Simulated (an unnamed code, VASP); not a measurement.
ZnSe: VASP beside the unnamed code

File INCAR:

```
SYSTEM = ZnSe
ALGO = Normal
EDIFF = 1E-6
ENCUT = 520
GGA = PE
ISIF = 2
ISMEAR = -1
LASPH = .TRUE.
LCHARG = .FALSE.
LREAL = .FALSE.
LWAVE = .FALSE.
NBANDS = 26
NELM = 100
PREC = Accurate
SIGMA = 0.02
```

Contents of KPOINTS:

```
k-points
0
G
  12 12 4
  0 0 0
```

File POSCAR:

```
ZnSe
1.0
    4.1513888435      0.0000000000      0.0000000000
   -2.0756944217      3.5952081994      0.0000000000
    0.0000000000      0.0000000000      6.4013572999
Zn Se
2 2
Direct
    0.3333333333      0.6666666667      0.2500000000
    0.6666666667      0.3333333333      0.7500000000
    0.6666666667      0.3333333333      0.2500000000
    0.3333333333      0.6666666667      0.7500000000
```

Input for the unnamed code:

```yaml
crystal:
  lattice:
    - [4.1513888435, 0.0, 0.0]
    - [-2.0756944217, 3.5952081994, 0.0]
    - [0.0, 0.0, 6.4013572999]
  atoms:
    - { symbol: Zn, position: [0.3333333333, 0.6666666667, 0.25] }
    - { symbol: Zn, position: [0.6666666667, 0.3333333333, 0.75] }
    - { symbol: Se, position: [0.6666666667, 0.3333333333, 0.25] }
    - { symbol: Se, position: [0.3333333333, 0.6666666667, 0.75] }
kpoints:
  mp_grid: { grid: [12, 12, 4] }
  band_path:
    path:
      - [0.0, 0.0, 0.0]
      - [0.5, 0.0, 0.0]
      - [0.3333333333, 0.3333333333, 0.0]
      - [0.0, 0.0, 0.5]
      - [0.5, 0.0, 0.5]
      - [0.3333333333, 0.3333333333, 0.5]
    npoints: 1
hamiltonian:
  xc: pbe
scf:
  occupations: { method: fermi_dirac, width: 0.02 }
  n_extra_bands: 5
output:
  forces: true
  stress: true
  eigenvalues: true
```

Change from the starting cell: uniaxial_z strain +3.7%.

Alike in both runs: task single point; functional PBE; k mesh 12 × 12 × 4; occupations fermi-dirac, width 0.02 eV; no spin polarisation.

|  | VASP | unnamed code |
| --- | --- | --- |
| version | VASP 6.6.1 | unnamed code |
| potentials or method | VASP PAW PBE potentials, release 64 (Zn, Se) | plane waves, PAW |
| plane-wave cutoff (eV) | 520 | 420 |
| valence electrons in the cell | 36 | 56 |

The unnamed code gave:

```
pressure (GPa)                                                : 1.0
traceless stress, the component that is largest in VASP (GPa) : -1.01
```

Problem. Which values does VASP return?

Solution. Pressure (GPa): 1.2; traceless stress, the component that is largest in VASP (GPa): -1.18.

VASP's potentials hold 36 valence electrons a cell and the unnamed code's 56, so a difference there can come from the potentials and not from the codes.
